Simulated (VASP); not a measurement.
Write the native input for VASP 6.6.1 that does the following.

```
Task                   : relaxation of cell and atoms
Functional             : PBE
Potentials or basis    : VASP PAW PBE potentials, release 64 (Ga_d, As, N)
Cutoff                 : 600 eV
k mesh                 : 6 × 6 × 2
Occupations            : gaussian, width 0.1 eV
Spin                   : no spin polarisation
Dipole correction      : no
Further INCAR settings : ALGO = Normal; EDIFF = 1e-06; IBRION = 2; EDIFFG = -0.04; NSW = 90; ISIF = 3
```

The structure of Ga3AsN2 lies in POSCAR:

```
Ga3AsN2
1.0
    3.6134746900      0.0000000000      0.0000000000
   -1.8067373500      3.1293608800      0.0000000000
    0.0000000000      0.0000000000      8.8511692000
Ga As N
3 1 2
Direct
    0.0000000000      0.0000000000      0.0000000000
    0.6666666700      0.3333333300      0.6666666700
    0.3333333300      0.6666666700      0.3333333300
    0.6666666700      0.3333333300      0.4166666700
    0.0000000000      0.0000000000      0.7500000000
    0.3333333300      0.6666666700      0.0833333300
```

The input as run:

INCAR

```
PREC = Accurate
ENCUT = 600
EDIFF = 1E-6
ISMEAR = 0
SIGMA = 0.1
LREAL = F
LASPH = T
NELM = 60
ALGO = Normal
ISIF = 3
LWAVE = F
LCHARG = F
GGA = PE
IBRION = 2
NSW = 90
EDIFFG = -0.04
```

KPOINTS

```
Automatic mesh
0
Gamma
  6 6 2
```

Potentials or basis: VASP PAW PBE potentials, release 64 (Ga_d, As, N).

The run is started by

```console
$ cat potpaw_PBE.64/Ga_d/POTCAR potpaw_PBE.64/As/POTCAR potpaw_PBE.64/N/POTCAR > POTCAR
$ mpirun -np 1 vasp_std > vasp.out
```

It gave:

```yaml
Relaxed_volume: 15.30 Å³/atom
Relaxed_cell: a = 3.461 Å, b = 3.461 Å, c = 8.846 Å, α = 90.00°, β = 90.00°, γ = 120.00°
Space_group_after_relaxing_to_0.1_Å: P3m1 (No. 156)
Energy_gained_by_relaxing: 315.7 meV/atom
Ionic_steps: 11
Pressure_after_relaxing: 0.1 GPa
Largest_force_after_relaxing: 0.029 eV/Å
Band_gap_on_the_k_mesh: zero (bands 27 and 28 overlap by 0.36 eV)
```

Caveat: semilocal functionals underestimate gaps, and a narrow one can read as zero.

Wall time 17 min on 1 thread of Intel Xeon 8259CL, on a shared host, peak memory 0.28 GiB.
